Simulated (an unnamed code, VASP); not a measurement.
**GeSe in VASP and in the unnamed code**

```
Ge Se
1.0
    10.79000    0.00000    0.00000
     0.00000    3.82000    0.00000
     0.00000    0.00000    4.38000
Ge Se
4 4
Direct
  0.12100 0.75000 0.89400
  0.62100 0.75000 0.60600
  0.37900 0.25000 0.39400
  0.87900 0.25000 0.10600
  0.85200 0.75000 0.49700
  0.35200 0.75000 0.00300
  0.64800 0.25000 0.99700
  0.14800 0.25000 0.50300
```

Alike in both runs: task relaxation of cell and atoms; functional PBE; k mesh 4 × 8 × 6; occupations fermi-dirac, width 0.02 eV; no spin polarisation.

```csv
,VASP,unnamed code
version,VASP 6.6.1,unnamed code
potentials or method,"VASP PAW PBE potentials, release 64 (Ge_d, Se)",PAW plane waves
plane-wave cutoff (eV),500,420
valence electrons in the cell,80,120
```

VASP gave:

* gap on the k mesh at the Fermi level, each at its own relaxed structure (eV): 0.84
* relaxed volume (Å³/atom): 24.51
* relaxed length of the cell vector where the two differ most in proportion (Å): 4.511

Task: What did the unnamed code give for the same quantities?

Result: gap on the k mesh at the Fermi level, each at its own relaxed structure (eV): 0.87; relaxed volume (Å³/atom): 24.53; relaxed length of the cell vector where the two differ most in proportion (Å): 4.527.

VASP's potentials hold 80 valence electrons a cell and the unnamed code's 120, so a difference there can come from the potentials and not from the codes.

How long it took:

|  | VASP | unnamed code |
| --- | --- | --- |
| wall time | not given | 254 s |
| run on | 4 cores (one MPI rank each) | 2 threads |
| processor | Intel Xeon Platinum 8488C (Sapphire Rapids) | Intel Xeon 6975P-C (Granite Rapids) |
| launch command | `mpirun -np 4 vasp_std > vasp.out` | `dft run input.yaml --threads 2 --pin off --max-ram 5120MiB --backend cpu --events-out ev --progress --plain --runs-dir out` |

Each time is that of a single run on a shared host, so it is rough. The unnamed code's time covers its whole relaxation, of 7 steps. The unnamed code was a development build.
